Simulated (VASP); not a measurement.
## SnO: electric field gradients with r2SCAN

Crystal: SnO.

```
Sn O
1.0
     3.79860    0.00000    0.00000
     0.00000    3.79860    0.00000
     0.00000    0.00000    4.84080
Sn O
2 2
Direct
  0.50000 0.00000 0.23906
  0.00000 0.50000 0.76094
  0.00000 0.00000 0.00000
  0.50000 0.50000 0.00000
```

* Program: VASP 6.6.1
* Task: electric field gradients
* Functional: r2SCAN
* Potentials or basis: VASP PAW PBE potentials, release 64 (Sn_d, O)
* Cutoff: 580 eV
* k mesh: 9 × 9 × 7
* Occupations: fermi-dirac, width 0.05 eV
* Spin: no spin polarisation
* Dipole correction: no
* Further INCAR settings: ALGO = Normal; EDIFF = 1e-08; NBANDS = 28

```
Pressure                                : 0.5 GPa
Largest force                           : 0.073 eV/Å
Band gap on the k mesh                  : 0.25 eV (least direct gap 2.34 eV)
Largest electric field gradient by atom : Sn -188.6; O +3.7 V/Å²
```

Forces on the atoms (eV/Å):
```
Sn   0.000  0.000 -0.073
Sn   0.000  0.000  0.073
O    0.000  0.000  0.000
O    0.000  0.000  0.000
```

Stress tensor (GPa, compression positive):
```
0.72 0.00 0.00
0.00 0.72 0.00
0.00 0.00 0.16
```

Levels at points of the mesh, in eV from the valence-band top:
```tsv
k point	band 18	band 19	band 20	band 21	band 22	band 23
(0.00, 0.00, 0.00)	-3.58	-3.58	0.00	2.42	4.63	4.79
```

Electric field gradients, principal values (V/Å²):
| atom | least | middle | greatest (by size) |
| --- | --- | --- | --- |
| 1 Sn | 94.290 | 94.290 | -188.580 |
| 2 Sn | 94.290 | 94.290 | -188.580 |
| 3 O | -1.849 | -1.849 | 3.698 |
| 4 O | -1.849 | -1.849 | 3.698 |

Wall time 11 min on 1 thread of Oxide Virtual Turin-like Processor, with other jobs on the host, peak memory 0.24 GiB.

Caveat: semilocal functionals underestimate gaps, and a narrow one can read as zero; without QUAD_EFG the Cq values of the log hold for a quadrupole moment of 1 mb, not for the nuclei; the PAW data sets were made with another functional, which shifts forces and pressure a little; spin-orbit coupling is left out, which moves the levels of the heavy elements. A k mesh can miss the band edges.
